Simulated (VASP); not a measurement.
# LiH17O9 in VASP: notebook

LiH17O9 is run at these levels: r2SCAN+D3(BJ); tasks: single point.

All numbers are computed with VASP 6.6.1; they aren't measurements. Logs are shortened: lines on timing, memory, paths and dates and some standing lists are left out, and cuts for length are marked.

### 1 The cell of the first run

The cell holds a disordered packing, 27 atoms: a = 6.301 Å, b = 6.205 Å, c = 6.216 Å, α = 89.77°, β = 89.33°, γ = 90.44°.

### 2 Single point, r2SCAN+D3(BJ)

POSCAR reads:

```
LiH17O9
1.0
    6.3011790000     -0.0237920000      0.0368600000
   -0.0237920000      6.2045890000      0.0127720000
    0.0368600000      0.0127720000      6.2162020000
O H Li
9 17 1
Direct
    0.3239179246     -0.0666269299      0.1017359707
    0.9164178069      0.4357609993      0.6878726432
    0.9164653914      0.5711097991      0.2977581603
    0.4143071300      0.2990775972      0.4935503737
    0.5615569426      0.5356881457     -0.1146424775
    0.2516783261      0.7330732770      0.5065408629
    1.0644068087      0.0825218457      0.4705786582
    0.6208915258      0.8876950362      0.5472435254
    0.8997093716     -0.0504499001      1.1060742651
    0.1583651775     -0.0540598983      0.0929591916
    0.3738126294      0.0068560979     -0.0270529014
    0.8722367706      0.5369392639      0.5766369182
    0.9277321555      0.3017792492      0.6151263212
    0.8786916616      0.6849518422      0.1927001762
    0.8208265976      0.4474122810      0.2677567399
    0.2857734197      0.2255694890      0.4410547499
    0.5066750985      0.1781959319      0.5341602537
    0.5744952182      0.6750699030     -0.0362436559
    0.7024014374      0.4922761947     -0.1612846347
    0.3655604937      0.7715477121      0.4040845572
    0.1542769885      0.6534723497      0.4183530718
    1.1297394304     -0.0584579103      0.5078349174
    0.9799455530      0.0471666212      0.3339622481
    0.6750949741      0.8961582399      0.3968291677
    0.7543238174      0.8955221340      0.6342068703
    0.8070309856      0.0307589958      1.0142463170
    0.3656210552      0.5280865403      0.6842246257
```

INCAR.step1 reads:

```
PREC     = Accurate       # precision mode
ENCUT    = 720            # plane-wave cutoff, eV
ISMEAR   = -1             # smearing method
SIGMA    = 0.02           # smearing width, eV
LREAL    = False          # projectors in reciprocal space
LASPH    = True           # aspherical terms in the spheres
NELM     = 120            # most SCF steps
NBANDS   = 56             # bands
GGA      = PE             # functional
ALGO     = Normal         # electronic algorithm
EDIFF    = 1E-5           # SCF threshold, eV
LWAVE    = True           # write WAVECAR
LCHARG   = False          # write CHGCAR
GGA_COMPAT= False
```

INCAR.step2 reads:

```
PREC     = Accurate       # precision mode
ENCUT    = 720            # plane-wave cutoff, eV
EDIFF    = 1E-6           # SCF threshold, eV
ISMEAR   = -1             # smearing method
SIGMA    = 0.02           # smearing width, eV
LREAL    = False          # projectors in reciprocal space
LASPH    = True           # aspherical terms in the spheres
NELM     = 120            # most SCF steps
ALGO     = Normal         # electronic algorithm
ISIF     = 2              # what is computed and relaxed
LWAVE    = False          # write WAVECAR
LCHARG   = False          # write CHGCAR
METAGGA  = R2SCAN         # meta-GGA
LMIXTAU  = True         
IVDW     = 12             # dispersion correction
VDW_S6   = 1.0          
VDW_S8   = 0.78981345   
VDW_A1   = 0.49484001   
VDW_A2   = 5.73083694   
NBANDS   = 56             # bands
ISTART   = 1            
GGA_COMPAT= False
```

KPOINTS reads:

```
regular mesh
0
Gamma
  1 1 1
```

Potentials or basis: VASP PAW PBE potentials, release 64 (O, H, Li_sv).

Started as:

```
$ cat potpaw_PBE.64/O/POTCAR potpaw_PBE.64/H/POTCAR potpaw_PBE.64/Li_sv/POTCAR > POTCAR
$ cp INCAR.step1 INCAR
$ mpirun -np 1 vasp_gam > vasp.out
$ cp INCAR.step2 INCAR
$ mpirun -np 1 vasp_gam > vasp.out
```

OUTCAR:

```text
PREC = Accurate
   ENCUT = 720
   EDIFF = 1E-6
   ISMEAR = -1
   LREAL = False
   LASPH = True
   NELM = 120
   ISIF = 2
   METAGGA = R2SCAN
   IVDW = 12
   ISTART = 1
 IVDW          = 12

 ion  position               nearest neighbor table
   1  0.324  0.933  0.102-  11 0.97  10 1.05
   2  0.916  0.436  0.688-  13 0.95  12 0.98
   3  0.916  0.571  0.298-  15 0.99  14 0.99
   4  0.414  0.299  0.494-  16 0.99  17 0.99  27 1.88
   5  0.562  0.536  0.885-  19 0.97  18 1.00  27 1.77
   6  0.252  0.733  0.507-  21 0.96  20 0.98  27 1.84
   7  0.064  0.083  0.471-  22 1.00  23 1.03
   8  0.621  0.888  0.547-  24 0.99  25 1.01
   9  0.900  0.950  0.106-  26 0.96
  10  0.158  0.946  0.093-   1 1.05
  11  0.374  0.007  0.973-   1 0.97
  12  0.872  0.537  0.577-   2 0.98
  13  0.928  0.302  0.615-   2 0.95
  14  0.879  0.685  0.193-   3 0.99
[... 10 lines left out ...]
  25  0.754  0.896  0.634-   8 1.01
  26  0.807  0.031  0.014-   9 0.96
  27  0.366  0.528  0.684-   5 1.77   6 1.84   4 1.88

  LATTYP: Found a triclinic cell.
 ALAT       =     6.2163244034
 B/A-ratio  =     1.4157725436
 C/A-ratio  =     1.0136748529
 COS(alpha) =     0.0029575916
 COS(beta)  =     0.0117710897
 COS(gamma) =     0.7092117810

  Lattice vectors:

 A1 = (  -0.0368600000,  -0.0127720000,  -6.2162020000)
 A2 = (  -0.0130680000,  -6.2173610000,  -6.2289740000)
 A3 = (  -6.3011790000,   0.0237920000,  -0.0368600000)

Analysis of symmetry for initial positions (statically):
=====================================================================
 Subroutine PRICEL returns:
 Original cell was already a primitive cell.

 Routine SETGRP: Setting up the symmetry group for a
 triclinic supercell.

 Subroutine GETGRP returns: Found  1 space group operations
 (whereof  1 operations were pure point group operations)
 out of a pool of  2 trial point group operations.

The static configuration has the point symmetry C_1 .

Analysis of symmetry for dynamics (positions and initial velocities):
=====================================================================
 Subroutine PRICEL returns:
 Original cell was already a primitive cell.

 Routine SETGRP: Setting up the symmetry group for a
 triclinic supercell.

 Subroutine GETGRP returns: Found  1 space group operations
 (whereof  1 operations were pure point group operations)
 out of a pool of  2 trial point group operations.

The dynamic configuration has the point symmetry C_1 .

 Subroutine INISYM returns: Found  1 space group operations
 (whereof  1 operations are pure point group operations),
 and found     1 'primitive' translations

----------------------------------------------------------------------------------------

                                     Primitive cell

  volume of cell :     243.0170

  direct lattice vectors                    reciprocal lattice vectors
     6.301179000 -0.023792000  0.036860000     0.158708277  0.000610520 -0.000942341
    -0.023792000  6.204589000  0.012772000     0.000610520  0.161174060 -0.000334773
     0.036860000  0.012772000  6.216202000    -0.000942341 -0.000334773  0.160876209

  length of vectors
     6.301331725  6.204647761  6.216324403     0.158712249  0.161175564  0.160879317

  position of ions in fractional coordinates (direct lattice)
     0.323917925  0.933373070  0.101735971
     0.916417807  0.435760999  0.687872643
     0.916465391  0.571109799  0.297758160
     0.414307130  0.299077597  0.493550374
     0.561556943  0.535688146  0.885357523
     0.251678326  0.733073277  0.506540863
[... 19 lines left out ...]
     0.807030986  0.030758996  0.014246317
     0.365621055  0.528086540  0.684224626

  ion indices of the primitive-cell ions
   primitive index   ion index
                 1           1
                 2           2
                 3           3
                 4           4
                 5           5
                 6           6
[... 19 lines left out ...]
                26          26
                27          27

[... 49 lines left out ...]
   TEBEG  =    0.0;   TEEND  =   0.0 temperature during run
   PSTRESS=    0.0 pullay stress
   NELECT =      74.0000    total number of electrons
   NUPDOWN=      -1.0000    fix difference up-down
   EMIN   =  10.00;   EMAX   =-10.00  energy-range for DOS
   EFERMI =   0.00;   METHOD = LEGACY
   ISMEAR =    -1;   SIGMA  =   0.02  broadening in eV -4-tet -1-fermi 0-gaus
   EFERMI_NEDOS =   21; number of points for ismear=-14 and -15
   IALGO  =     38    algorithm
   IMIX   =      4    mixing-type and parameters
     AMIX     =   0.40;   BMIX     =  1.00
     AMIX_MAG =   1.60;   BMIX_MAG =  1.00
  volume/ion in A,a.u.               =       9.00        60.74
  Fermi-wavevector in a.u.,A,eV,Ry     =   1.101387  2.081319 16.504584  1.213053
  Thomas-Fermi vector in A             =   2.237813
   LORBIT       =      0    0 simple, 1 ext, 2 COOP (PROOUT), +10 PAW based schemes
   METAGGA = R2SCAN    functional components
   LHFCALC =     F    Hartree Fock is set to
   AEXX    =    0.0000 exact exchange contribution
   IVDW    =    12    specifies the selected vdW correction
   LEPSILON=     F    determine dielectric tensor
   LRPA    =     F    only Hartree local field effects (RPA)
 non-spin polarized calculation
  energy-cutoff  :      720.00
  volume of cell :      243.02
 maximum number of plane-waves:      5342
 NGX is ok and might be reduce to    54

 number of electron      74.0000002 magnetization

 Free energy of the ion-electron system (eV)
  ---------------------------------------------------
  ext. energy  EPLUGINS =         0.00000000
  ---------------------------------------------------
  free energy    TOTEN  =      -141.74514783 eV

  energy without entropy =     -141.74514783  energy(sigma->0) =     -141.74514783

 E-fermi :  -2.1496     XC(G=0):  -7.6793

 val. band max:       -2.6568295143   @ k =   0.0000   0.0000   0.0000
 cond. band min:       1.5425989894   @ k =   0.0000   0.0000   0.0000
 fundamental gap:      4.1994285037
 Fermi energy:        -2.1496145510

 k-point     1 :       0.0000    0.0000    0.0000
  band No.  band energies     occupation
      1     -46.5543      2.00000
      2     -24.2043      2.00000
      3     -23.5427      2.00000
      4     -23.3838      2.00000
      5     -23.1207      2.00000
      6     -22.8404      2.00000
[... 41 lines left out ...]
     48       8.0328      0.00000
     49       8.2169      0.00000
 [bands above 49 left out]

------------------------ aborting loop because EDIFF is reached ----------------------------------------

 Edisp (eV)   -0.57673

 E8    (eV) :    -0.0920

  FORCE on cell =-STRESS in cart. coord.  units (eV):
  Direction    XX          YY          ZZ          XY          YZ          ZX
  --------------------------------------------------------------------------------------
  -------------------------------------------------------------------------------------
  Total       0.00859     1.46871    -0.87766    -0.54107    -0.26393    -0.43454
  in kB       0.05662     9.68299    -5.78632    -3.56723    -1.74002    -2.86484
  external pressure =        1.32 kB  Pullay stress =        0.00 kB

 VOLUME and BASIS-vectors are now :
 -----------------------------------------------------------------------------
  energy-cutoff  :      720.00
  volume of cell :      243.02
      direct lattice vectors                 reciprocal lattice vectors
     6.301179000 -0.023792000  0.036860000     0.158708277  0.000610520 -0.000942341
    -0.023792000  6.204589000  0.012772000     0.000610520  0.161174060 -0.000334773
     0.036860000  0.012772000  6.216202000    -0.000942341 -0.000334773  0.160876209

 POSITION                                       TOTAL-FORCE (eV/Angst)
 -----------------------------------------------------------------------------------
      2.02261      5.78479      0.65627        -1.340871      0.007165     -0.403598
      5.78950      2.69070      4.31530        -0.406469      1.278360      1.085584
      5.77220      3.52550      1.89200        -1.158442     -0.900842     -0.723111
      2.62170      1.85210      3.08710         0.963089     -0.339401      0.307205
      3.55836      3.32167      5.53110        -0.233145      1.546294      1.710319
      1.58710      4.54890      3.16740         0.786523     -0.272081     -0.443288
[... 19 lines left out ...]
      5.08504      0.17183      0.11870         0.342795      0.036300      0.188584
      2.31650      3.27660      4.27350        -0.445881     -0.337912     -0.161614
 -----------------------------------------------------------------------------------
    total drift:                                0.023561      0.040201      0.019063

  FREE ENERGIE OF THE ION-ELECTRON SYSTEM (eV)
  ---------------------------------------------------
  free  energy   TOTEN  =      -142.3218825600 eV

  energy  without entropy=     -142.3218825600  energy(sigma->0) =     -142.32188256
```

It took 4.7 min on 1 thread of Intel Xeon 8481C, shared host; peak memory 0.42 GiB.

What came out:

* Free energy: -142.3219 eV
* Pressure: 0.1 GPa
* Largest force: 2.317 eV/Å
* Dispersion energy per atom: -0.021 eV

Forces in eV/Å, atoms in the order of the input:
```
O   -1.341  0.007 -0.404
O   -0.406  1.278  1.086
O   -1.158 -0.901 -0.723
O    0.963 -0.339  0.307
O   -0.233  1.546  1.710
O    0.787 -0.272 -0.443
O   -1.456  0.079 -0.636
O    1.978  0.454  0.197
O   -0.472 -0.363  0.336
H    1.480 -0.131 -0.136
H   -0.112 -0.008  0.233
H    0.287 -0.238 -0.037
H    0.572 -1.368 -0.557
H    0.289  0.528 -0.030
H    0.840  0.828  0.141
H   -0.246 -0.098  0.056
H   -0.447  0.451 -0.282
H   -0.178 -1.290 -0.556
H    0.793 -0.215 -0.264
H   -0.441  0.104  0.412
H   -0.814 -0.615 -0.456
H   -0.011  0.519  0.037
H    0.617  0.256  0.375
H    0.064  0.096  0.643
H   -1.250 -0.005 -1.037
H    0.343  0.036  0.189
Li  -0.446 -0.338 -0.162
```

Levels at points of the mesh, in eV from the Fermi level:
```csv
k point,band 35,band 36,band 37,band 38,band 39,band 40
"(0.00, 0.00, 0.00)",-1.15,-0.59,-0.51,3.69,6.90,7.12
```

Caveat: the k points lie up to 1.01 Å⁻¹ apart, too coarse for converged energies, forces and pressures; the atoms stand as in a frame of molecular dynamics; the PAW data sets were made with another functional, which shifts forces and pressure a little.

(Part 1 of 2 ends here.)
